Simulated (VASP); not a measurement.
Write the native input for VASP 6.6.1 that does the following.

* Task: single point
* Functional: PBE
* Potentials or basis: VASP PAW PBE potentials, release 64 (N, Mn_pv)
* Cutoff: 600 eV
* k mesh: 2 × 2 × 2, shifted
* Occupations: fermi-dirac, width 0.15 eV
* Spin: collinear spin, ferrimagnetic start
* Starting moments: [0.0, 5.0, -5.0, 5.0] μB
* Dipole correction: no
* Further INCAR settings: ALGO = Normal; EDIFF = 1e-06; NBANDS = 34

The structure of Mn3N lies in POSCAR:

```
Mn3N
1.0
    3.9365280000      0.0577370000     -0.0110640000
    0.0577370000      3.7951690000      0.0637710000
   -0.0110640000      0.0637710000      3.7713660000
N Mn
1 3
Direct
    0.2059960000      0.4329920000      0.2682330000
    0.6680760000      0.4339650000      0.2513880000
    0.1807050000      0.9317400000      0.2493170000
    0.1713530000      0.4074500000      0.7626140000
```

One way to write it, as run:

INCAR

```
PREC     = Accurate       # precision mode
ENCUT    = 600            # plane-wave cutoff, eV
EDIFF    = 1E-6           # SCF threshold, eV
ISMEAR   = -1             # smearing method
SIGMA    = 0.15           # smearing width, eV
LREAL    = False          # projectors in reciprocal space
LASPH    = True           # aspherical terms in the spheres
NELM     = 200            # most SCF steps
ALGO     = Normal         # electronic algorithm
ISIF     = 2              # what is computed and relaxed
LWAVE    = False          # write WAVECAR
LCHARG   = True           # write CHGCAR
ISPIN    = 2              # spin polarisation
MAGMOM   = 0 5 -5 5       # initial moments
LORBIT   = 11             # projections on sites
LMAXMIX  = 4              # l up to which the mixer works
GGA      = PE             # functional
LELF     = True           # ELF
LVHAR    = True         
NBANDS   = 34             # bands
GGA_COMPAT= False
```

KPOINTS

```
Automatic mesh
0
Gamma
  2 2 2
  0.5 0.5 0.5
```

Potentials or basis: VASP PAW PBE potentials, release 64 (N, Mn_pv).

Command:

```console
$ cat potpaw_PBE.64/N/POTCAR potpaw_PBE.64/Mn_pv/POTCAR > POTCAR
$ mpirun -np 1 vasp_std > vasp.out
```

It gave:

* Pressure: -4.9 GPa
* Largest force: 2.251 eV/Å
* Net moment: 1.16 μB per cell
* Site moments: N -0.02; Mn +2.42, -2.94, +1.70 μB
* Valence electrons inside the program's atomic spheres: N 3.80; Mn 11.70, 11.72, 11.79

Caveat: the k points lie up to 0.83 Å⁻¹ apart, too coarse for converged energies, forces and pressures; forces of over 1 eV/Å act on the atoms, so gaps and moduli don't describe the material at rest.

It took 53 s on 1 thread of Intel Xeon 8481C, with other jobs on the host, peak memory 0.19 GiB.
